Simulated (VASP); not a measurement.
The system is CuI.

```xyz
2
Lattice="0.0000 3.0120 3.0120 3.0120 0.0000 3.0120 3.0120 3.0120 0.0000" Properties=species:S:1:pos:R:3 pbc="T T T"
Cu    0.0000    0.0000    0.0000
I     1.5060    1.5060    1.5060
```

Base run:

- Program: VASP 6.6.1
- Functional: r2SCAN
- Potentials or basis: VASP PAW PBE potentials, release 64 (Cu, I)
- Cutoff: 660 eV
- k mesh: 6 × 6 × 6
- Occupations: gaussian, width 0.5 eV
- Spin: no spin polarisation

Its results: band gap on the k mesh 1.67 eV; pressure -0.1 GPa.

Q: The run is repeated on the same cell with these changes: occupations from gaussian, width 0.5 eV to gaussian, width 0.01 eV; dispersion from none to D3(BJ). What comes out?

A: Band gap on the k mesh 1.67 eV; pressure -1.0 GPa.

Caveats: the PAW data sets were made with another functional, which shifts forces and pressure a little; spin-orbit coupling is left out, which moves the levels of the heavy elements; so wide a smearing shifts energies and pressures (at least some runs).

Wall time of the runs with 2 atoms in the input: r2SCAN single point, 38 s; r2SCAN+D3(BJ) single point, 2.9 min. They ran on one MPI rank of Intel Xeon 8481C. Launch command: `mpirun -np 1 vasp_std > vasp.out`. Each time covers all that its run computed. The hosts were shared with other jobs.
